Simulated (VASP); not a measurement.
# Zr (P6_3/mmc) in VASP: a series of runs

Zr is run at these levels: LDA; tasks: single point.

All numbers are computed with VASP 6.6.1; they aren't measurements. Logs are shortened: lines on timing, memory, paths and dates and some standing lists are left out, and cuts for length are marked.

**1. The cell of the first run**

It takes space group P6_3/mmc (No. 194, hexagonal). The conventional cell has a = 3.154 Å, b = 3.154 Å, c = 5.062 Å, α = 90.00°, β = 90.00°, γ = 120.00°. Within 4.1 Å of Zr (site symmetry -6m2) lie 12 Zr at 3.12 to 3.15 Å.

**2. Single point, LDA**

Input file INCAR:

```
PREC = Accurate ; ENCUT = 520
EDIFF = 1E-6 ; ISMEAR = 0
SIGMA = 0.1 ; LREAL = False
LASPH = True ; NELM = 80
ALGO = Fast ; ISIF = 2
LWAVE = False ; LCHARG = False
GGA = CA ; NBANDS = 19
```

Input file KPOINTS:

```
regular mesh
0
Gamma
  12 12 8
```

Input file POSCAR:

```
Zr
1.0
    3.1539378948      0.0000000028      0.0000000000
   -1.5769689499      2.7313903375      0.0000000000
    0.0000000000      0.0000000000      5.0620998332
Zr
2
Direct
    0.3333333333      0.6666666667      0.2500000000
    0.6666666667      0.3333333333      0.7500000000
```

Potentials or basis: VASP PAW LDA potentials, release 64 (Zr_sv).

Started as:

```bash
$ cat potpaw_LDA.64/Zr_sv/POTCAR > POTCAR
$ mpirun -np 1 vasp_std > vasp.out
```

OUTCAR:

```text
PREC = Accurate
   ENCUT = 520
   EDIFF = 1E-6
   ISMEAR = 0
   LREAL = False
   LASPH = True
   NELM = 80
   ISIF = 2
   GGA = CA

 ion  position               nearest neighbor table
   1  0.333  0.667  0.250-   2 3.12   2 3.12   2 3.12   2 3.12   2 3.12   2 3.12
   2  0.667  0.333  0.750-   1 3.12   1 3.12   1 3.12   1 3.12   1 3.12   1 3.12

  LATTYP: Found a hexagonal cell.
 ALAT       =     3.1539378948
 C/A-ratio  =     1.6050093572

  Lattice vectors:

 A1 = (   3.1539378948,   0.0000000028,   0.0000000000)
 A2 = (  -1.5769689499,   2.7313903375,   0.0000000000)
 A3 = (   0.0000000000,   0.0000000000,   5.0620998332)

Analysis of symmetry for initial positions (statically):
=====================================================================
 Subroutine PRICEL returns:
 Original cell was already a primitive cell.

 Routine SETGRP: Setting up the symmetry group for a
 hexagonal supercell.

 Subroutine GETGRP returns: Found 24 space group operations
 (whereof 12 operations were pure point group operations)
 out of a pool of 24 trial point group operations.

The static configuration has the point symmetry D_3d.
 The point group associated with its full space group is D_6h.

Analysis of symmetry for dynamics (positions and initial velocities):
=====================================================================
 Subroutine PRICEL returns:
 Original cell was already a primitive cell.

 Routine SETGRP: Setting up the symmetry group for a
 hexagonal supercell.

 Subroutine GETGRP returns: Found 24 space group operations
 (whereof 12 operations were pure point group operations)
 out of a pool of 24 trial point group operations.

The dynamic configuration has the point symmetry D_3d.
 The point group associated with its full space group is D_6h.

 Subroutine INISYM returns: Found 24 space group operations
 (whereof 12 operations are pure point group operations),
 and found     1 'primitive' translations

----------------------------------------------------------------------------------------

                                     Primitive cell

  volume of cell :      43.6081

  direct lattice vectors                    reciprocal lattice vectors
     3.153937895  0.000000003  0.000000000     0.317063948  0.183056956  0.000000000
    -1.576968950  2.731390338  0.000000000    -0.000000000  0.366113911  0.000000000
     0.000000000  0.000000000  5.062099833     0.000000000  0.000000000  0.197546479

  length of vectors
     3.153937895  3.153937895  5.062099833     0.366113911  0.366113911  0.197546479

  position of ions in fractional coordinates (direct lattice)
     0.333333333  0.666666667  0.250000000
     0.666666667  0.333333333  0.750000000

  ion indices of the primitive-cell ions
   primitive index   ion index
                 1           1
                 2           2

----------------------------------------------------------------------------------------

 KPOINTS: regular mesh

Automatic generation of k-mesh.
 Grid dimensions read from file:
 generate k-points for:   12   12    8

 Generating k-lattice:

  Cartesian coordinates                     Fractional coordinates (reciprocal lattice)
     0.026421996  0.015254746  0.000000000     0.083333333  0.000000000  0.000000000
    -0.000000000  0.030509493  0.000000000     0.000000000  0.083333333  0.000000000
     0.000000000  0.000000000  0.024693310     0.000000000  0.000000000  0.125000000

  Length of vectors
     0.030509493  0.030509493  0.024693310

  Shift w.r.t. Gamma in fractional coordinates (k-lattice)
     0.000000000  0.000000000  0.000000000

 Subroutine IBZKPT returns following result:
 ===========================================

 Found     95 irreducible k-points:

 Following reciprocal coordinates:
            Coordinates               Weight
  0.000000  0.000000  0.000000      1.000000
  0.083333  0.000000  0.000000      6.000000
  0.166667  0.000000  0.000000      6.000000
  0.250000  0.000000  0.000000      6.000000
  0.333333  0.000000  0.000000      6.000000
  0.416667  0.000000  0.000000      6.000000
[... 16 lines left out ...]
  0.250000  0.000000  0.125000     12.000000
  0.333333  0.000000  0.125000     12.000000
 [... further k-points ...]
   k-points           NKPTS =     95   k-points in BZ     NKDIM =     95   number of bands    NBANDS=     19
   number of dos      NEDOS =    301   number of ions     NIONS =      2
   total plane-waves  NPLWV =  23040
   dimension x,y,z NGX =    24 NGY =   24 NGZ =   40
   dimension x,y,z NGXF=    48 NGYF=   48 NGZF=   80
   ions per type =               2
   NGX,Y,Z   is equivalent  to a cutoff of  12.65, 12.65, 13.14 a.u.
   NGXF,Y,Z  is equivalent  to a cutoff of  25.30, 25.30, 26.27 a.u.
 SYSTEM =  unknown system
   PREC   = accura    normal or accurate (medium, high low for compatibility)
   ISTART =      0    job   : 0-new  1-cont  2-samecut
   ICHARG =      2    charge: 1-file 2-atom 10-const
   ISPIN  =      1    spin polarized calculation?
   LNONCOLLINEAR =      F non collinear calculations
   LSORBIT =      F    spin-orbit coupling
   LASPH  =      T    aspherical Exc in radial PAW
   ENCUT  =  520.0 eV  38.22 Ry    6.18 a.u.   5.86  5.86  9.41*2*pi/ulx,y,z
   NELM   =     80;   NELMIN=  2; NELMDL= -5     # of ELM steps
   EDIFF  = 0.1E-05   stopping-criterion for ELM
   LREAL  =      F    real-space projection
   EDIFFG = 0.1E-04   stopping-criterion for IOM
   NSW    =      0    number of steps for IOM
   IBRION =     -1    ionic relax: 0-MD 1-quasi-New 2-CG
   NFREE  =      0    steps in history (QN), initial steepest desc. (CG)
   ISIF   =      2    stress and relaxation
   ISYM   =      2    0-nonsym 1-usesym 2-fastsym
   POTIM  = 0.5000    time-step for ionic-motion
   TEBEG  =    0.0;   TEEND  =   0.0 temperature during run
   PSTRESS=    0.0 pullay stress
   NELECT =      24.0000    total number of electrons
   NUPDOWN=      -1.0000    fix difference up-down
   EMIN   =  10.00;   EMAX   =-10.00  energy-range for DOS
   EFERMI =   0.00;   METHOD = LEGACY
   ISMEAR =     0;   SIGMA  =   0.10  broadening in eV -4-tet -1-fermi 0-gaus
   EFERMI_NEDOS =   21; number of points for ismear=-14 and -15
   IALGO  =     68    algorithm
   IMIX   =      4    mixing-type and parameters
     AMIX     =   0.40;   BMIX     =  1.00
     AMIX_MAG =   1.60;   BMIX_MAG =  1.00
  volume/ion in A,a.u.               =      21.80       147.14
  Fermi-wavevector in a.u.,A,eV,Ry     =   1.341599  2.535254 24.488959  1.799888
  Thomas-Fermi vector in A             =   2.469820
   LORBIT       =      0    0 simple, 1 ext, 2 COOP (PROOUT), +10 PAW based schemes
   GGA     = CA    functional components
   LHFCALC =     F    Hartree Fock is set to
   AEXX    =    0.0000 exact exchange contribution
   IVDW    =     0    specifies the selected vdW correction
   LEPSILON=     F    determine dielectric tensor
   LRPA    =     F    only Hartree local field effects (RPA)
 non-spin polarized calculation
 RMM-DIIS sequential band-by-band and
 Gauss-broadening in eV      SIGMA  =   0.10
  energy-cutoff  :      520.00
  volume of cell :       43.61
 maximum number of plane-waves:      1194
 NGX is ok and might be reduce to    24

 number of electron      23.9999999 magnetization

 Free energy of the ion-electron system (eV)
  ---------------------------------------------------
  ext. energy  EPLUGINS =         0.00000000
  ---------------------------------------------------
  free energy    TOTEN  =       -18.58570567 eV

  energy without entropy =      -18.57412710  energy(sigma->0) =      -18.57991638

 E-fermi :   9.5441     XC(G=0): -11.5960

 val. band max:        9.5350229911   @ k =   0.4167   0.1667   0.2500
 cond. band min:       9.5455133789   @ k =   0.1667   0.1667   0.3750
 fundamental gap:      0.0104903878
 Fermi energy:         9.5441319226

 k-point     1 :       0.0000    0.0000    0.0000
  band No.  band energies     occupation
      1     -38.9006      2.00000
      2     -38.6988      2.00000
      3     -17.6948      2.00000
      4     -16.6110      2.00000
      5     -16.6110      2.00000
      6     -16.4534      2.00000
[... 11 lines left out ...]
     18      11.8136      0.00000
     19      14.2770      0.00000

 k-point     2 :       0.0833    0.0000    0.0000
  band No.  band energies     occupation
      1     -38.8899      2.00000
      2     -38.6940      2.00000
      3     -17.6685      2.00000
      4     -16.6720      2.00000
      5     -16.6307      2.00000
      6     -16.5057      2.00000
[... 11 lines left out ...]
     18      11.6283      0.00000
     19      14.4156      0.00000

 k-point     3 :       0.1667    0.0000    0.0000
  band No.  band energies     occupation
      1     -38.8600      2.00000
      2     -38.6816      2.00000
      3     -17.5928      2.00000
      4     -16.8380      2.00000
      5     -16.6822      2.00000
      6     -16.6726      2.00000
[... 11 lines left out ...]
     18      11.8593      0.00000
     19      14.6972      0.00000

 k-point     4 :       0.2500    0.0000    0.0000
  band No.  band energies     occupation
      1     -38.8172      2.00000
      2     -38.6663      2.00000
      3     -17.4784      2.00000
      4     -17.0633      2.00000
      5     -16.8893      2.00000
      6     -16.7491      2.00000
[... 11 lines left out ...]
     18      12.7022      0.00000
     19      14.9495      0.00000

 k-point     5 :       0.3333    0.0000    0.0000
  band No.  band energies     occupation
      1     -38.7708      2.00000
      2     -38.6541      2.00000
      3     -17.3430      2.00000
      4     -17.2858      2.00000
      5     -17.0954      2.00000
      6     -16.8131      2.00000
[... 11 lines left out ...]
     18      13.7307      0.00000
     19      15.1129      0.00000

 k-point     6 :       0.4167    0.0000    0.0000
  band No.  band energies     occupation
      1     -38.7322      2.00000
      2     -38.6496      2.00000
      3     -17.4464      2.00000
      4     -17.2407      2.00000
      5     -17.2158      2.00000
      6     -16.8586      2.00000
[... 11 lines left out ...]
     18      14.7418      0.00000
     19      15.1951      0.00000

 k-point     7 :       0.5000    0.0000    0.0000
  band No.  band energies     occupation
      1     -38.7159      2.00000
      2     -38.6501      2.00000
      3     -17.5046      2.00000
      4     -17.2929      2.00000
      5     -17.1555      2.00000
      6     -16.8749      2.00000
[... 11 lines left out ...]
     18      15.2914      0.00000
     19      16.4270      0.00000

 k-point     8 :       0.0833    0.0833    0.0000
  band No.  band energies     occupation
      1     -38.8696      2.00000
      2     -38.6855      2.00000
      3     -17.6174      2.00000
      4     -16.7730      2.00000
      5     -16.6986      2.00000
      6     -16.5919      2.00000
[... 256 lines left out ...]
 k-point    20 :       0.0000    0.0000    0.1250
  band No.  band energies     occupation
      1     -38.8931      2.00000
      2     -38.7066      2.00000
      3     -17.6509      2.00000
      4     -16.6047      2.00000
      5     -16.6047      2.00000
      6     -16.5046      2.00000
[... 11 lines left out ...]
     18      12.0244      0.00000
     19      14.3197      0.00000

 k-point    21 :       0.0833    0.0000    0.1250
  band No.  band energies     occupation
      1     -38.8826      2.00000
      2     -38.7017      2.00000
      3     -17.6270      2.00000
      4     -16.6645      2.00000
      5     -16.6239      2.00000
      6     -16.5513      2.00000
[... 11 lines left out ...]
     18      11.8902      0.00000
     19      14.4377      0.00000

 k-point    22 :       0.1667    0.0000    0.1250
  band No.  band energies     occupation
      1     -38.8533      2.00000
      2     -38.6886      2.00000
      3     -17.5597      2.00000
      4     -16.8268      2.00000
      5     -16.7083      2.00000
      6     -16.6744      2.00000
[... 11 lines left out ...]
     18      11.8752      0.00000
     19      14.6721      0.00000

 k-point    23 :       0.2500    0.0000    0.1250
  band No.  band energies     occupation
      1     -38.8116      2.00000
      2     -38.6721      2.00000
      3     -17.4656      2.00000
      4     -17.0405      2.00000
      5     -16.9192      2.00000
      6     -16.7402      2.00000
[... 11 lines left out ...]
     18      12.6290      0.00000
     19      14.8748      0.00000

 k-point    24 :       0.3333    0.0000    0.1250
  band No.  band energies     occupation
      1     -38.7664      2.00000
      2     -38.6586      2.00000
      3     -17.4084      2.00000
      4     -17.2051      2.00000
      5     -17.1115      2.00000
      6     -16.8032      2.00000
[... 11 lines left out ...]
     18      13.5970      0.00000
     19      15.0125      0.00000

 [... further k-points ...]

------------------------ aborting loop because EDIFF is reached ----------------------------------------

  FORCE on cell =-STRESS in cart. coord.  units (eV):
  Direction    XX          YY          ZZ          XY          YZ          ZX
  --------------------------------------------------------------------------------------
  -------------------------------------------------------------------------------------
  Total        0.0054745      0.0054745      0.0230455     -0.0000000      0.0000000     -0.0000000
  in kB        0.2011341      0.2011341      0.8466990     -0.0000000      0.0000000     -0.0000000
  external PRESSURE =       0.4163224 kB  Pullay stress =       0.0000000 kB

 VOLUME and BASIS-vectors are now :
 -----------------------------------------------------------------------------
  energy-cutoff  :      520.00
  volume of cell :       43.61
      direct lattice vectors                 reciprocal lattice vectors
     3.153937895  0.000000003  0.000000000     0.317063948  0.183056956  0.000000000
    -1.576968950  2.731390338  0.000000000    -0.000000000  0.366113911  0.000000000
     0.000000000  0.000000000  5.062099833     0.000000000  0.000000000  0.197546479

 POSITION                                       TOTAL-FORCE (eV/Angst)
 -----------------------------------------------------------------------------------
     -0.00000      1.82093      1.26552        -0.000000      0.000000      0.000000
      1.57697      0.91046      3.79657         0.000000     -0.000000      0.000000
 -----------------------------------------------------------------------------------
    total drift:                               -0.000000      0.000000     -0.000000

  FREE ENERGIE OF THE ION-ELECTRON SYSTEM (eV)
  ---------------------------------------------------
  free  energy   TOTEN  =       -18.5857056677 eV

  energy  without entropy=      -18.5741271008  energy(sigma->0) =      -18.57991638
```

Run time: 47 s. Hardware: 1 thread of Intel Xeon 6975P-C (Granite Rapids), shared host; peak memory 0.18 GiB.

What came out:

| Item | Value |
| --- | --- |
| Free energy | -18.5857 eV |
| Pressure | 0.0 GPa |
| Band gap on the k mesh | zero (bands 12 and 13 overlap by 1.23 eV) |

Levels at points of the mesh, in eV from the Fermi level:
```tsv
k point	band 9	band 10	band 11	band 12	band 13	band 14	band 15	band 16
(0.00, 0.00, 0.00)	-5.74	-3.22	0.85	0.85	0.94	1.46	1.59	1.59
(0.50, 0.00, 0.00)	-2.82	-2.60	-2.35	0.02	0.52	0.81	1.53	5.31
(0.00, 0.00, 0.50)	-3.97	-3.97	0.01	0.01	0.76	0.76	0.76	0.76
(0.50, 0.00, 0.50)	-3.07	-3.07	-1.22	-1.22	1.95	1.95	2.33	2.33
```

**3. Single point, LDA**

Input file INCAR:

```
PREC = Accurate
ENCUT = 520
EDIFF = 1E-6
ISMEAR = -1
SIGMA = 0.15
LREAL = F
LASPH = T
NELM = 60
ALGO = Normal
ISIF = 2
LWAVE = F
LCHARG = F
NBANDS = 19
```

KPOINTS is that of step 2.

Input file POSCAR:

```
Zr
1.0
    3.1421410853      0.0000000028      0.0000000000
   -1.5710705451      2.7211740008      0.0000000000
    0.0000000000      0.0000000000      5.1064744031
Zr
2
Direct
    0.3333333333      0.6666666667      0.2500000000
    0.6666666667      0.3333333333      0.7500000000
```

Potentials or basis: VASP PAW LDA potentials, release 64 (Zr_sv).

Started as:

```bash
$ cat potpaw_LDA.64/Zr_sv/POTCAR > POTCAR
$ mpirun -np 1 vasp_std > vasp.out
```

OUTCAR:

```text
PREC = Accurate
   ENCUT = 520
   EDIFF = 1E-6
   ISMEAR = -1
   LREAL = F
   LASPH = T
   NELM = 60
   ISIF = 2

 ion  position               nearest neighbor table
   1  0.333  0.667  0.250-   2 3.13   2 3.13   2 3.13   2 3.13   2 3.13   2 3.13
   2  0.667  0.333  0.750-   1 3.13   1 3.13   1 3.13   1 3.13   1 3.13   1 3.13

  LATTYP: Found a hexagonal cell.
 ALAT       =     3.1421410853
 C/A-ratio  =     1.6251575803

  Lattice vectors:

 A1 = (   3.1421410853,   0.0000000028,   0.0000000000)
[... 716 lines left out ...]
------------------------ aborting loop because EDIFF is reached ----------------------------------------

  FORCE on cell =-STRESS in cart. coord.  units (eV):
  Direction    XX          YY          ZZ          XY          YZ          ZX
  --------------------------------------------------------------------------------------
  -------------------------------------------------------------------------------------
  Total        0.0072844      0.0072844      0.0213850     -0.0000000     -0.0000000     -0.0000000
  in kB        0.2673017      0.2673017      0.7847239     -0.0000000     -0.0000000     -0.0000000
  external PRESSURE =       0.4397757 kB  Pullay stress =       0.0000000 kB

 VOLUME and BASIS-vectors are now :
 -----------------------------------------------------------------------------
  energy-cutoff  :      520.00
  volume of cell :       43.66
      direct lattice vectors                 reciprocal lattice vectors
     3.142141085  0.000000003  0.000000000     0.318254328  0.183744222  0.000000000
    -1.571070545  2.721174001  0.000000000    -0.000000000  0.367488444  0.000000000
     0.000000000  0.000000000  5.106474403     0.000000000  0.000000000  0.195829827

 POSITION                                       TOTAL-FORCE (eV/Angst)
 -----------------------------------------------------------------------------------
     -0.00000      1.81412      1.27662        -0.000000      0.000000      0.000000
      1.57107      0.90706      3.82986         0.000000     -0.000000      0.000000
 -----------------------------------------------------------------------------------
    total drift:                                0.000000     -0.000000      0.000000

  FREE ENERGIE OF THE ION-ELECTRON SYSTEM (eV)
  ---------------------------------------------------
  free  energy   TOTEN  =       -18.6625220533 eV

  energy  without entropy=      -18.4958581450  energy(sigma->0) =      -18.57919010
```

stdout:

```text
POSCAR found type information on POSCAR Zr
 POSCAR found :  1 types and       2 ions
 scaLAPACK will be used
 LDA part: xc-table for (Slater(with rela. corr.)+CA(PZ))
 , standard interpolation
 POSCAR, INCAR and KPOINTS ok, starting setup
 FFT: planning ... GRIDC
 FFT: planning ... GRID_SOFT
 FFT: planning ... GRID
 WAVECAR not read
 entering main loop
```

It took 23 s on 1 thread of Intel Xeon 6975P-C (Granite Rapids), shared host; peak memory 0.18 GiB.

What came out:

```yaml
Free_energy: -18.6625 eV
Pressure: 0.0 GPa
Band_gap_on_the_k_mesh: zero (bands 12 and 13 overlap by 1.15 eV)
```

The gap in the log of VASP goes by the Fermi energy; the results here count the filled bands.